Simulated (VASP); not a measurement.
Set up this calculation in VASP 6.6.1, as the native input.

| Item | Value |
| --- | --- |
| Task | single point |
| Functional | PBEsol |
| Dispersion | D3(BJ) |
| Potentials or basis | VASP PAW PBE potentials, release 64 (S, Mo_sv, W_sv, Se) |
| Cutoff | 400 eV |
| k mesh | 12 × 12 × 1 |
| Occupations | gaussian, width 0.04 eV |
| Spin | no spin polarisation |
| Dipole correction | yes |
| Further INCAR settings | ALGO = Normal; EDIFF = 1e-06; NBANDS = 35; NELMDL = -8 |

The structure of MoWSeS3 (an interface model) lies in POSCAR:

```
MoWSeS3
1.0
    3.1167683196      0.0000000000      0.0000000000
   -1.5583841598      2.6992005425      0.0000000000
    0.0000000000      0.0000000000     24.5200000000
S Mo W Se
3 1 1 1
Direct
    0.6666666667      0.3333333333      0.3141545086
    0.6666666667      0.3333333333      0.4414971914
    0.0000000000      0.0000000000      0.5535259584
    0.3333333333      0.6666666667      0.3779536475
    0.3333333333      0.6666666667      0.6171045390
    0.0000000000      0.0000000000      0.6880153786
```

The input as run:

INCAR

```
SYSTEM = MoWSeS3
PREC = Accurate ; ENCUT = 400
EDIFF = 1E-6 ; ISMEAR = 0
SIGMA = 0.04 ; LREAL = .False.
LASPH = .True. ; NELM = 120
ALGO = Normal ; ISIF = 2
LWAVE = .False. ; LCHARG = .False.
LDIPOL = .True. ; IDIPOL = 3
DIPOL = 0.5 0.5 0.499 ; GGA = PS
IVDW = 12 ; NBANDS = 35
GGA_COMPAT = .False. ; NELMDL = -8
```

KPOINTS

```
Automatic mesh
0
Gamma
  12 12 1
  0 0 0
```

Potentials or basis: VASP PAW PBE potentials, release 64 (S, Mo_sv, W_sv, Se).

Command:

```bash
$ cat potpaw_PBE.64/S/POTCAR potpaw_PBE.64/Mo_sv/POTCAR potpaw_PBE.64/W_sv/POTCAR potpaw_PBE.64/Se/POTCAR > POTCAR
$ mpirun -np 1 vasp_std > vasp.out
```

Results of the run:

```json
{"Largest force": "0.069 eV/Å", "Band gap on the k mesh": "1.01 eV (least direct gap 1.72 eV)", "Dispersion energy per atom": "-0.343 eV"}
```

Caveat: the PAW data sets were made with another functional, which shifts forces and pressure a little; spin-orbit coupling is left out, which moves the levels of the heavy elements.

Run time: 2.6 min on 1 thread of Intel(R) Xeon(R) Processor (Emerald Rapids), on a shared host, peak memory 0.31 GiB.
